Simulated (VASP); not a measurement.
Here is a VASP 6.6.1 calculation.

Contents of INCAR:

```
PREC = Accurate ; ENCUT = 500
EDIFF = 1E-6 ; ISMEAR = 0
SIGMA = 0.2 ; LREAL = False
LASPH = True ; NELM = 200
ALGO = Normal ; ISIF = 2
LWAVE = False ; LCHARG = False
GGA = PE ; NBANDS = 24
GGA_COMPAT = False ; LMAXMIX = 6
```

KPOINTS

```
Automatic mesh
0
Gamma
  6 6 3
```

Contents of POSCAR:

```
SmHf2H
1.0
    3.1147835999      0.0000000000      0.0000000000
    0.0000000000      3.1147835999      0.0000000000
    0.0000000000      0.0000000000      8.0572733876
Sm Hf H
1 2 1
Direct
    0.0000000000      0.0000000000      0.5000000000
    0.5000000000      0.5000000000      0.8233503282
    0.5000000000      0.5000000000      0.1766496718
    0.0000000000      0.0000000000      0.0000000000
```

Potentials or basis: VASP PAW PBE potentials, release 64 (Sm_3, Hf_pv, H), 4f in core.

Launch:

```console
$ cat potpaw_PBE.64/Sm_3/POTCAR potpaw_PBE.64/Hf_pv/POTCAR potpaw_PBE.64/H/POTCAR > POTCAR
$ mpirun -np 1 vasp_std > vasp.out
```

What does it give for the largest force?

0.011 eV/Å.

What does it give for the band gap on the k mesh?

Zero (bands 16 and 17 overlap by 1.33 eV).

Forces on the atoms (eV/Å):
```
Sm   0.000  0.000  0.000
Hf   0.000  0.000  0.011
Hf   0.000  0.000 -0.011
H    0.000  0.000  0.000
```

Caveat: spin-orbit coupling is left out, which moves the levels of the heavy elements; the 4f electrons are frozen in the core, so they carry no moment and show no levels. Spin polarisation is off, so any magnetic state and its effect on volume and gap are missing.

The PBE single point behind this (4 atoms in its input) took 36 s of wall time on one MPI rank of Intel Xeon Platinum 8375C (Ice Lake). The host was shared with other jobs.
